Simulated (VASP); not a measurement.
Wanted: the native input for a VASP 6.6.1 run.

```yaml
Task: single point
Functional: PBE
Potentials_or_basis: VASP PAW PBE potentials, release 64 (Sb)
Cutoff: 400 eV
k_mesh: 5 × 5 × 5, shifted
Occupations: methfessel-paxton, width 0.0366 eV
Spin: no spin polarisation
Dipole_correction: no
k_mesh_for_the_DOS: 8 × 8 × 8
Occupations_for_the_DOS: tetrahedron
Further_INCAR_settings: ALGO = Normal; EDIFF = 1e-06
```

Crystal: Sb.

```
Sb
1.0
    -0.01742    3.07152    3.13094
     3.11380   -0.09146    3.20498
     3.08696    3.11871   -0.06461
Sb
2
Direct
  0.02568 0.02628 0.97580
  0.46788 0.47616 0.51127
```

One way to write it, as run:

POSCAR

```
Sb
1.0
   -0.0174170000      3.0715180000      3.1309380000
    3.1138030000     -0.0914570000      3.2049780000
    3.0869550000      3.1187110000     -0.0646090000
Sb
2
Direct
    0.0256780000      0.0262810000      0.9758020000
    0.4678800000      0.4761560000      0.5112680000
```

INCAR.step1

```
PREC     = Accurate       # precision mode
ENCUT    = 400            # plane-wave cutoff, eV
EDIFF    = 1E-6           # SCF threshold, eV
ISMEAR   = 1              # smearing method
SIGMA    = 0.0366         # smearing width, eV
LREAL    = F              # projectors in reciprocal space
LASPH    = T              # aspherical terms in the spheres
NELM     = 120            # most SCF steps
ALGO     = Normal         # electronic algorithm
ISIF     = 2              # what is computed and relaxed
LWAVE    = F              # write WAVECAR
LCHARG   = T              # write CHGCAR
GGA      = PE             # functional
NBANDS   = 12             # bands
GGA_COMPAT= F            
NEDOS    = 2001           # points of the DOS
LORBIT   = 11             # projections on sites
```

KPOINTS.step1

```
Automatic mesh
0
Gamma
  5 5 5
  0 0 0.5
```

INCAR.step2

```
PREC     = Accurate       # precision mode
ENCUT    = 400            # plane-wave cutoff, eV
EDIFF    = 1E-6           # SCF threshold, eV
ISMEAR   = -5             # smearing method
SIGMA    = 0.0366         # smearing width, eV
LREAL    = F              # projectors in reciprocal space
LASPH    = T              # aspherical terms in the spheres
NELM     = 120            # most SCF steps
ALGO     = Normal         # electronic algorithm
ISIF     = 2              # what is computed and relaxed
LWAVE    = F              # write WAVECAR
LCHARG   = F              # write CHGCAR
GGA      = PE             # functional
LORBIT   = 10             # projections on sites
NEDOS    = 1001           # points of the DOS
ICHARG   = 11             # starting density
GGA_COMPAT= F
```

KPOINTS.step2

```
regular mesh
0
Gamma
  8 8 8
```

Potentials or basis: VASP PAW PBE potentials, release 64 (Sb).

The run is started by

```sh
$ cat potpaw_PBE.64/Sb/POTCAR > POTCAR
$ cp INCAR.step1 INCAR
$ cp KPOINTS.step1 KPOINTS
$ mpirun -np 1 vasp_std > vasp.out
$ cp INCAR.step2 INCAR
$ cp KPOINTS.step2 KPOINTS
$ mpirun -np 1 vasp_std > vasp.out
```

It gave:

The valence electrons inside the program's atomic spheres are Sb 2.37.

It took 93 s on 1 thread of Intel Xeon 8481C, with other jobs on the host, peak memory 0.23 GiB.
